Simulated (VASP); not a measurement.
# KMgF3 (Pm-3m) in VASP: a series of runs

The runs below take KMgF3 through single point, relaxation of cell and atoms, with PBE.

Everything below comes from runs of VASP 6.6.1. Logs are shortened: lines on timing, memory, paths and dates and some standing lists are left out, and cuts for length are marked.

### 1 The cell of the first run

Symmetry: Pm-3m, No. 221, cubic system. Conventional cell: a = 4.054 Å, b = 4.054 Å, c = 4.054 Å, α = 90.00°, β = 90.00°, γ = 90.00°. Mg (site symmetry m-3m) has 6 F at 2.03 Å within 2.7 Å. K (site symmetry m-3m) has 12 F at 2.87 Å and 8 Mg at 3.51 Å within 3.8 Å. Within 2.7 Å of F (site symmetry 4/mmm) lie 2 Mg at 2.03 Å.

### 2 Single point, PBE

INCAR

```
SYSTEM = KMgF3
PREC = Accurate
ENCUT = 520
EDIFF = 1E-6
ISMEAR = 0
SIGMA = 0.02
LREAL = .FALSE.
LASPH = .TRUE.
NELM = 100
ALGO = Normal
ISIF = 2
LWAVE = .FALSE.
LCHARG = .TRUE.
GGA = PE
LELF = .TRUE.
LVHAR = .TRUE.
NBANDS = 24
```

KPOINTS

```
Automatic mesh
0
G
  6 6 6
  0 0 0
```

POSCAR

```
KMgF3
1.0
    4.0544473837      0.0000000000      0.0000000000
    0.0000000000      4.0544473837      0.0000000000
    0.0000000000      0.0000000000      4.0544473837
Mg K F
1 1 3
Direct
    0.0000000000      0.0000000000      0.0000000000
    0.5000000000      0.5000000000      0.5000000000
    0.5000000000      0.0000000000      0.0000000000
    0.0000000000      0.5000000000      0.0000000000
    0.0000000000      0.0000000000      0.5000000000
```

Potentials or basis: VASP PAW PBE potentials, release 64 (Mg, K_sv, F).

On the command line:

```
$ cat potpaw_PBE.64/Mg/POTCAR potpaw_PBE.64/K_sv/POTCAR potpaw_PBE.64/F/POTCAR > POTCAR
$ mpirun -np 1 vasp_std > vasp.out
```

OUTCAR:

```text
SYSTEM = KMgF3
   PREC = Accurate
   ENCUT = 520
   EDIFF = 1E-6
   ISMEAR = 0
   LREAL = .FALSE.
   LASPH = .TRUE.
   NELM = 100
   ISIF = 2
   GGA = PE

 ion  position               nearest neighbor table
   1  0.000  0.000  0.000-   3 2.03   4 2.03   5 2.03   5 2.03   4 2.03   3 2.03   2 3.51   2 3.51
                             2 3.51   2 3.51   2 3.51   2 3.51   2 3.51   2 3.51
   2  0.500  0.500  0.500-   1 3.51   1 3.51   1 3.51   1 3.51   1 3.51   1 3.51   1 3.51   1 3.51

   3  0.500  0.000  0.000-   1 2.03   1 2.03
   4  0.000  0.500  0.000-   1 2.03   1 2.03
   5  0.000  0.000  0.500-   1 2.03   1 2.03

  LATTYP: Found a simple cubic cell.
 ALAT       =     4.0544473837

  Lattice vectors:

 A1 = (   4.0544473837,   0.0000000000,   0.0000000000)
 A2 = (   0.0000000000,   4.0544473837,   0.0000000000)
 A3 = (   0.0000000000,   0.0000000000,   4.0544473837)

Analysis of symmetry for initial positions (statically):
=====================================================================
 Subroutine PRICEL returns:
 Original cell was already a primitive cell.

 Routine SETGRP: Setting up the symmetry group for a
 simple cubic supercell.

 Subroutine GETGRP returns: Found 48 space group operations
 (whereof 48 operations were pure point group operations)
 out of a pool of 48 trial point group operations.

The static configuration has the point symmetry O_h .

Analysis of symmetry for dynamics (positions and initial velocities):
=====================================================================
 Subroutine PRICEL returns:
 Original cell was already a primitive cell.

 Routine SETGRP: Setting up the symmetry group for a
 simple cubic supercell.

 Subroutine GETGRP returns: Found 48 space group operations
 (whereof 48 operations were pure point group operations)
 out of a pool of 48 trial point group operations.

The dynamic configuration has the point symmetry O_h .

 Subroutine INISYM returns: Found 48 space group operations
 (whereof 48 operations are pure point group operations),
 and found     1 'primitive' translations

----------------------------------------------------------------------------------------

                                     Primitive cell

  volume of cell :      66.6492

  direct lattice vectors                    reciprocal lattice vectors
     4.054447384  0.000000000  0.000000000     0.246642737  0.000000000  0.000000000
     0.000000000  4.054447384  0.000000000     0.000000000  0.246642737  0.000000000
     0.000000000  0.000000000  4.054447384     0.000000000  0.000000000  0.246642737

  length of vectors
     4.054447384  4.054447384  4.054447384     0.246642737  0.246642737  0.246642737

  position of ions in fractional coordinates (direct lattice)
     0.000000000  0.000000000  0.000000000
     0.500000000  0.500000000  0.500000000
     0.500000000  0.000000000  0.000000000
     0.000000000  0.500000000  0.000000000
     0.000000000  0.000000000  0.500000000

  ion indices of the primitive-cell ions
   primitive index   ion index
                 1           1
                 2           2
                 3           3
                 4           4
                 5           5

----------------------------------------------------------------------------------------

 KPOINTS: Automatic mesh

Automatic generation of k-mesh.
 Grid dimensions read from file:
 generate k-points for:    6    6    6

 Generating k-lattice:

  Cartesian coordinates                     Fractional coordinates (reciprocal lattice)
     0.041107123  0.000000000  0.000000000     0.166666667  0.000000000  0.000000000
     0.000000000  0.041107123  0.000000000     0.000000000  0.166666667  0.000000000
     0.000000000  0.000000000  0.041107123     0.000000000  0.000000000  0.166666667

  Length of vectors
     0.041107123  0.041107123  0.041107123

  Shift w.r.t. Gamma in fractional coordinates (k-lattice)
     0.000000000  0.000000000  0.000000000

 Subroutine IBZKPT returns following result:
 ===========================================

 Found     20 irreducible k-points:

 Following reciprocal coordinates:
            Coordinates               Weight
  0.000000  0.000000  0.000000      1.000000
  0.166667  0.000000  0.000000      6.000000
  0.333333  0.000000  0.000000      6.000000
  0.500000  0.000000  0.000000      3.000000
  0.166667  0.166667  0.000000     12.000000
  0.333333  0.166667  0.000000     24.000000
[... 12 lines left out ...]
  0.500000  0.500000  0.333333      6.000000
  0.500000  0.500000  0.500000      1.000000
   k-points           NKPTS =     20   k-points in BZ     NKDIM =     20   number of bands    NBANDS=     24
   number of dos      NEDOS =    301   number of ions     NIONS =      5
   total plane-waves  NPLWV =  27000
   dimension x,y,z NGX =    30 NGY =   30 NGZ =   30
   dimension x,y,z NGXF=    60 NGYF=   60 NGZF=   60
   ions per type =               1   1   3
   NGX,Y,Z   is equivalent  to a cutoff of  12.30, 12.30, 12.30 a.u.
   NGXF,Y,Z  is equivalent  to a cutoff of  24.60, 24.60, 24.60 a.u.
 SYSTEM =  KMgF3
   PREC   = accura    normal or accurate (medium, high low for compatibility)
   ISTART =      0    job   : 0-new  1-cont  2-samecut
   ICHARG =      2    charge: 1-file 2-atom 10-const
   ISPIN  =      1    spin polarized calculation?
   LNONCOLLINEAR =      F non collinear calculations
   LSORBIT =      F    spin-orbit coupling
   LASPH  =      T    aspherical Exc in radial PAW
   ENCUT  =  520.0 eV  38.22 Ry    6.18 a.u.   7.54  7.54  7.54*2*pi/ulx,y,z
   NELM   =    100;   NELMIN=  2; NELMDL= -5     # of ELM steps
   EDIFF  = 0.1E-05   stopping-criterion for ELM
   LREAL  =      F    real-space projection
   EDIFFG = 0.1E-04   stopping-criterion for IOM
   NSW    =      0    number of steps for IOM
   IBRION =     -1    ionic relax: 0-MD 1-quasi-New 2-CG
   NFREE  =      0    steps in history (QN), initial steepest desc. (CG)
   ISIF   =      2    stress and relaxation
   ISYM   =      2    0-nonsym 1-usesym 2-fastsym
   POTIM  = 0.5000    time-step for ionic-motion
   TEBEG  =    0.0;   TEEND  =   0.0 temperature during run
   PSTRESS=    0.0 pullay stress
   NELECT =      32.0000    total number of electrons
   NUPDOWN=      -1.0000    fix difference up-down
   EMIN   =  10.00;   EMAX   =-10.00  energy-range for DOS
   EFERMI =   0.00;   METHOD = LEGACY
   ISMEAR =     0;   SIGMA  =   0.02  broadening in eV -4-tet -1-fermi 0-gaus
   EFERMI_NEDOS =   21; number of points for ismear=-14 and -15
   IALGO  =     38    algorithm
   IMIX   =      4    mixing-type and parameters
     AMIX     =   0.40;   BMIX     =  1.00
     AMIX_MAG =   1.60;   BMIX_MAG =  1.00
  volume/ion in A,a.u.               =      13.33        89.95
  Fermi-wavevector in a.u.,A,eV,Ry     =   1.281917  2.422471 22.358597  1.643311
  Thomas-Fermi vector in A             =   2.414259
   LORBIT       =      0    0 simple, 1 ext, 2 COOP (PROOUT), +10 PAW based schemes
   GGA     = PE    functional components
   LHFCALC =     F    Hartree Fock is set to
   AEXX    =    0.0000 exact exchange contribution
   IVDW    =     0    specifies the selected vdW correction
   LEPSILON=     F    determine dielectric tensor
   LRPA    =     F    only Hartree local field effects (RPA)
 non-spin polarized calculation
 Gauss-broadening in eV      SIGMA  =   0.02
  energy-cutoff  :      520.00
  volume of cell :       66.65
 maximum number of plane-waves:      1856
   NGX = 15   NGY = 15   NGZ = 15

 number of electron      31.9999960 magnetization

 Free energy of the ion-electron system (eV)
  ---------------------------------------------------
  ext. energy  EPLUGINS =         0.00000000
  ---------------------------------------------------
  free energy    TOTEN  =       -24.44976334 eV

  energy without entropy =      -24.44976334  energy(sigma->0) =      -24.44976334

 E-fermi :  -1.7563     XC(G=0):  -9.4327

 val. band max:       -1.8512156195   @ k =   0.5000   0.5000   0.5000
 cond. band min:       5.0765577999   @ k =   0.0000   0.0000   0.0000
 fundamental gap:      6.9277734194
 Fermi energy:        -1.7562921800

 k-point     1 :       0.0000    0.0000    0.0000
  band No.  band energies     occupation
      1     -27.6120      2.00000
      2     -21.8389      2.00000
      3     -21.2501      2.00000
      4     -21.2501      2.00000
      5     -11.0972      2.00000
      6     -11.0972      2.00000
[... 16 lines left out ...]
     23      11.5720      0.00000
     24      14.4583      0.00000

 k-point     2 :       0.1667    0.0000    0.0000
  band No.  band energies     occupation
      1     -27.6068      2.00000
      2     -21.8101      2.00000
      3     -21.2835      2.00000
      4     -21.2487      2.00000
      5     -11.0968      2.00000
      6     -11.0863      2.00000
[... 16 lines left out ...]
     23      11.5686      0.00000
     24      14.3350      0.00000

 k-point     3 :       0.3333    0.0000    0.0000
  band No.  band energies     occupation
      1     -27.5964      2.00000
      2     -21.7394      2.00000
      3     -21.3625      2.00000
      4     -21.2447      2.00000
      5     -11.0961      2.00000
      6     -11.0643      2.00000
[... 16 lines left out ...]
     23      11.6226      0.00000
     24      14.0004      0.00000
[... 406 lines left out ...]
 k-point    19 :       0.5000    0.5000    0.3333
  band No.  band energies     occupation
      1     -27.5677      2.00000
      2     -21.4253      2.00000
      3     -21.4184      2.00000
      4     -21.4184      2.00000
      5     -11.2296      2.00000
      6     -11.2296      2.00000
[... 16 lines left out ...]
     23      12.4402      0.00000
     24      12.4402      0.00000

 k-point    20 :       0.5000    0.5000    0.5000
  band No.  band energies     occupation
      1     -27.5650      2.00000
      2     -21.4149      2.00000
      3     -21.4149      2.00000
      4     -21.4149      2.00000
      5     -11.2508      2.00000
      6     -11.2508      2.00000
[... 16 lines left out ...]
     23      12.6296      0.00000
     24      12.8075      0.00000

------------------------ aborting loop because EDIFF is reached ----------------------------------------

  FORCE on cell =-STRESS in cart. coord.  units (eV):
  Direction    XX          YY          ZZ          XY          YZ          ZX
  --------------------------------------------------------------------------------------
  -------------------------------------------------------------------------------------
  Total       -0.1773413     -0.1773413     -0.1773413      0.0000000      0.0000000     -0.0000000
  in kB       -4.2630983     -4.2630983     -4.2630983      0.0000000      0.0000000     -0.0000000
  external PRESSURE =      -4.2630983 kB  Pullay stress =       0.0000000 kB

 VOLUME and BASIS-vectors are now :
 -----------------------------------------------------------------------------
  energy-cutoff  :      520.00
  volume of cell :       66.65
      direct lattice vectors                 reciprocal lattice vectors
     4.054447384  0.000000000  0.000000000     0.246642737  0.000000000  0.000000000
     0.000000000  4.054447384  0.000000000     0.000000000  0.246642737  0.000000000
     0.000000000  0.000000000  4.054447384     0.000000000  0.000000000  0.246642737

 POSITION                                       TOTAL-FORCE (eV/Angst)
 -----------------------------------------------------------------------------------
      0.00000      0.00000      0.00000         0.000000      0.000000      0.000000
      2.02722      2.02722      2.02722         0.000000      0.000000      0.000000
      2.02722      0.00000      0.00000         0.000000      0.000000      0.000000
      0.00000      2.02722      0.00000         0.000000      0.000000      0.000000
      0.00000      0.00000      2.02722         0.000000      0.000000      0.000000
 -----------------------------------------------------------------------------------
    total drift:                                0.000000     -0.000000      0.000000

  FREE ENERGIE OF THE ION-ELECTRON SYSTEM (eV)
  ---------------------------------------------------
  free  energy   TOTEN  =       -24.4497633388 eV

  energy  without entropy=      -24.4497633388  energy(sigma->0) =      -24.44976334
```

Run time: 53 s. Hardware: 1 thread of Intel Xeon 8259CL, shared host; peak memory 0.18 GiB.

What came out:

```
Free energy            : -24.4498 eV
Pressure               : -0.4 GPa
Band gap on the k mesh : 6.93 eV (least direct gap 7.25 eV)
```

Levels at points of the mesh, in eV from the valence-band top:
```tsv
k point	band 14	band 15	band 16	band 17	band 18	band 19
(0.00, 0.00, 0.00)	-0.32	-0.32	-0.32	6.93	10.01	10.01
(0.50, 0.00, 0.00)	-0.79	-0.50	-0.50	9.80	9.93	10.98
(0.50, 0.50, 0.00)	-0.85	-0.85	-0.02	10.61	11.44	12.15
(0.50, 0.50, 0.50)	0.00	0.00	0.00	10.24	10.24	10.24
```

A k mesh can miss the band edges.

### 3 Relaxation of cell and atoms, PBE

This run uses another cell than the first one, of 15.94 Å³/atom.

INCAR

```
  PREC = Accurate
  ENCUT = 600
  EDIFF = 1E-6
  ISMEAR = 0
  SIGMA = 0.02
  LREAL = F
  LASPH = T
  NELM = 80
  ALGO = Normal
  ISIF = 3
  LWAVE = F
  LCHARG = F
  GGA = PE
  IBRION = 2
  NSW = 80
  EDIFFG = -0.01
```

KPOINTS

```
regular mesh
0
Gamma
  6 6 6
```

Changes to POSCAR since step 2:

```diff
@@ -2,5 +2,5 @@
 1.0
-    4.0544473837      0.0000000000      0.0000000000
-    0.0000000000      4.0544473837      0.0000000000
-    0.0000000000      0.0000000000      4.0544473837
+    4.3031290614      0.0000000000      0.0000000000
+    0.0000000000      4.3031290614      0.0000000000
+    0.0000000000      0.0000000000      4.3031290614
 Mg K F
```

Potentials or basis: VASP PAW PBE potentials, release 64 (Mg, K_sv, F).

On the command line:

```
$ cat potpaw_PBE.64/Mg/POTCAR potpaw_PBE.64/K_sv/POTCAR potpaw_PBE.64/F/POTCAR > POTCAR
$ mpirun -np 1 vasp_std > vasp.out
```

Run time: 2.4 min. Hardware: 1 thread of Intel Xeon 8259CL, shared host; peak memory 0.24 GiB.

It converged, with:

```yaml
Free_energy: -24.4920 eV
Relaxed_volume: 13.20 Å³/atom
Relaxed_cell: a = 4.041 Å, b = 4.041 Å, c = 4.041 Å, α = 90.00°, β = 90.00°, γ = 90.00°
Space_group_after_relaxing_to_0.1_Å: Pm-3m (No. 221)
Energy_gained_by_relaxing: 85.4 meV/atom
Ionic_steps: 4
Pressure_after_relaxing: 0.0 GPa
Band_gap_on_the_k_mesh: 7.00 eV (least direct gap 7.32 eV)
```

Step by step:
```tsv
step	energy change (eV)	largest force (eV/Å)	pressure (GPa)	volume (Å³)
1	0.0000	0.0000	-8.43	79.68
2	-0.3722	0.0000	-3.81	70.40
3	-0.4268	0.0000	-0.40	66.42
4	-0.4272	0.0000	0.04	66.00
```

Final structure:
```
CELL_PARAMETERS angstrom
4.04117 0.00000 0.00000
0.00000 4.04117 0.00000
0.00000 0.00000 4.04117
ATOMIC_POSITIONS crystal
Mg 0.00000 0.00000 0.00000
K 0.50000 0.50000 0.50000
F 0.50000 0.00000 0.00000
F 0.00000 0.50000 0.00000
F 0.00000 0.00000 0.50000
```

Levels at points of the mesh, in eV from the valence-band top:
| k point | band 12 | band 13 | band 14 | band 15 | band 16 | band 17 | band 18 | band 19 | band 20 |
| --- | --- | --- | --- | --- | --- | --- | --- | --- | --- |
| (0.00, 0.00, 0.00) | -0.58 | -0.58 | -0.32 | -0.32 | -0.32 | 7.00 | 10.03 | 10.03 | 12.13 |
| (0.50, 0.00, 0.00) | -0.82 | -0.82 | -0.81 | -0.51 | -0.51 | 9.86 | 10.03 | 11.01 | 12.62 |
| (0.50, 0.50, 0.00) | -0.97 | -0.97 | -0.86 | -0.86 | -0.02 | 10.67 | 11.49 | 12.25 | 12.25 |
| (0.50, 0.50, 0.50) | -1.08 | -1.08 | 0.00 | 0.00 | 0.00 | 10.28 | 10.28 | 10.28 | 13.65 |

Caveat: the volume moved by over 15 % at a fixed basis, so the end points are rough. A k mesh can miss the band edges.
